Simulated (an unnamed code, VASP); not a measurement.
## One calculation of Cd, two programs

```xyz
2
Lattice="2.9888 0.0000 0.0000 -1.4944 2.5884 0.0000 0.0000 0.0000 5.6363" Properties=species:S:1:pos:R:3 pbc="T T T"
Cd    0.0000    1.7256    1.4091
Cd    1.4944    0.8628    4.2272
```

Change from the starting cell: volume scaled by 1.01.

Alike in both runs: task single point; functional PBEsol; k mesh 14 × 14 × 7; occupations fermi-dirac, width 0.05 eV; no spin polarisation.

|  | VASP | unnamed code |
| --- | --- | --- |
| version | VASP 6.6.1 | unnamed code |
| potentials or method | VASP PAW PBE potentials, release 64 (Cd), cutoff 520 eV | all-electron LAPW, scalar-relativistic |

The unnamed code gave:

| Quantity | Value |
| --- | --- |
| pressure (GPa) | -2.0 |
| traceless stress, the component that is largest in VASP (GPa) | -0.01 |

Question: What did VASP give for the same quantities?

Answer: Pressure (GPa): -1.6; traceless stress, the component that is largest in VASP (GPa): -0.16.

VASP's potentials were made for PBE, not for PBEsol. The unnamed code ran all-electron here, and VASP with PAW potentials.

How long it took:

- unnamed code: 13 s of wall time on 1 thread of an Intel Xeon 6975P-C (Granite Rapids), started by `dft run input.yaml --threads 1 --pin off --max-ram 3072MiB --backend cpu --events-out ev --progress --plain --runs-dir out`.

Each time is that of a single run on a shared host, so it is rough. A time includes anything else that the run computed. The unnamed code was a development build.
